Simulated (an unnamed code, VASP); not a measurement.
Two plane-wave programs on Hf2N

The input INCAR:

```
PREC = Accurate ; ENCUT = 520
EDIFF = 1E-7 ; ISMEAR = 0
SIGMA = 0.15 ; LREAL = F
LASPH = T ; NELM = 60
ALGO = Normal ; ISIF = 2
LWAVE = F ; LCHARG = F
NBANDS = 34
```

The input KPOINTS:

```
Automatic mesh
0
Gamma
  8 8 12
```

File POSCAR:

```
Hf2N
1.0
    5.4359841404      0.0000000000      0.0000000000
    0.0000000000      5.2521585898      0.0000000000
    0.0000000000      0.0000000000      3.2005839592
Hf N
4 2
Direct
    0.3230029221      0.2678039453      0.0000000000
    0.6769970779      0.7321960547      0.0000000000
    0.8230029221      0.2321960547      0.5000000000
    0.1769970779      0.7678039453      0.5000000000
    0.0000000000      0.0000000000      0.0000000000
    0.5000000000      0.5000000000      0.5000000000
```

Input for the unnamed code:

```yaml
crystal:
  lattice:
    - [5.4359841404, 0.0, 0.0]
    - [0.0, 5.2521585898, 0.0]
    - [0.0, 0.0, 3.2005839592]
  atoms:
    - { symbol: Hf, position: [0.3230029221, 0.2678039453, 0.0] }
    - { symbol: Hf, position: [0.6769970779, 0.7321960547, 0.0] }
    - { symbol: Hf, position: [0.8230029221, 0.2321960547, 0.5] }
    - { symbol: Hf, position: [0.1769970779, 0.7678039453, 0.5] }
    - { symbol: "N", position: [0.0, 0.0, 0.0] }
    - { symbol: "N", position: [0.5, 0.5, 0.5] }
basis:
  ecutwfc: 520.0
kpoints:
  mp_grid: { grid: [8, 8, 12] }
hamiltonian:
  xc: lda
  pseudopotentials: { kind: paw, paw: { folder: soft_1 } }
scf:
  occupations: { method: gaussian, width: 0.15 }
output:
  forces: true
  stress: true
  eigenvalues: true
  write_density: true
  write_potential: true
  elf: true
  volumetric_format: npy
```

Change from the starting cell: mode 4 frozen in at +0.205 Å, normal strain along x +0.0350.

Alike in both runs: task single point; functional LDA; k mesh 8 × 8 × 12; occupations gaussian, width 0.15 eV; no spin polarisation.

|  | VASP | unnamed code |
| --- | --- | --- |
| version | VASP 6.6.1 | unnamed code |
| potentials or method | VASP PAW LDA potentials, release 64 (Hf_pv, N), cutoff 520 eV | scalar-relativistic, plane waves, PAW |
| valence electrons in the cell | 50 | 114 |

The unnamed code gave:

* gap on the k mesh at the Fermi level (eV): none
* pressure (GPa): -7.7
* traceless stress, the component that is largest in VASP (GPa): -3.03
* rms of the force components (eV/Å): 0.103

Task: Estimate VASP's values.

Result: gap on the k mesh at the Fermi level (eV): none; pressure (GPa): -8.0; traceless stress, the component that is largest in VASP (GPa): -2.96; rms of the force components (eV/Å): 0.109.

LDA's correlation is that of Perdew and Zunger in VASP and of Perdew and Wang (1992) in the unnamed code. Atom by atom the forces differ by 0.006 eV/Å (rms over components). A gap of «none» marks a metal or a gap that the smearing closes. VASP's potentials hold 50 valence electrons a cell and the unnamed code's 114, so a difference there can come from the potentials and not from the codes.

Neither program's run includes spin-orbit coupling.

Time and hardware:

|  | unnamed code | VASP |
| --- | --- | --- |
| wall time | 65 s | not given |
| run on | 4 threads | 1 core |
| processor | Arm Neoverse N1 | AMD EPYC 9R45 (Zen 5) |
| launch command | `dft run input.yaml --threads 4 --pin off --max-ram 8192MiB --backend cpu --events-out ev --progress --plain --runs-dir out` | `mpirun -np 1 vasp_std > vasp.out` |

Each run was timed once on a shared host, so it is rough. A time includes anything else that the run computed. The unnamed code was a development build. These times show the scale of the cost.
